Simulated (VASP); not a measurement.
Here is a VASP 6.6.1 calculation.

The input INCAR:

```
SYSTEM = SmH3
ALGO = Normal
EDIFF = 1E-6
ENCUT = 500
GGA = PE
GGA_COMPAT = .FALSE.
ISIF = 2
ISMEAR = 0
LASPH = .TRUE.
LCHARG = .FALSE.
LMAXMIX = 6
LREAL = .FALSE.
LWAVE = .FALSE.
NBANDS = 24
NELM = 200
PREC = Accurate
SIGMA = 0.2
```

KPOINTS

```
k-points
0
G
  6 6 4
  0 0 0
```

Contents of POSCAR:

```
SmH3
1.0
    3.4016054986      0.0000000000      0.0000000000
    0.0000000000      3.4016054986      0.0000000000
    0.0000000000      0.0000000000      6.8032109972
Sm H
2 6
Direct
    0.0000000000      0.0000000000      0.0000000000
    0.0000000000      0.0000000000      0.5000000000
    0.5000000000      0.5000000000      0.0000000000
    0.5000000000      0.5000000000      0.5000000000
    0.5000000000      0.0000000000      0.2500000000
    0.5000000000      0.0000000000      0.7500000000
    1.0000000000      0.5000000000      0.2500000000
    1.0000000000      0.5000000000      0.7500000000
```

Potentials or basis: VASP PAW PBE potentials, release 64 (Sm_3, H), 4f in core.

Run with:

```sh
$ cat potpaw_PBE.64/Sm_3/POTCAR potpaw_PBE.64/H/POTCAR > POTCAR
$ mpirun -np 1 vasp_std > vasp.out
```

(1) What does it give for the band gap on the k mesh?

(2) What does it give for the pressure?

Answers

(1) zero (bands 14 and 15 overlap by 0.08 eV).

(2) 0.2 GPa.

Caveat: spin-orbit coupling is left out, which moves the levels of the heavy elements; the 4f electrons are frozen in the core, so they carry no moment and show no levels.

Run time: the PBE single point behind this (8 atoms in its input) needed 28 s (wall time) on one MPI rank of AMD EPYC 9R45 (Zen 5). The host was shared with other jobs, which can slow a run.
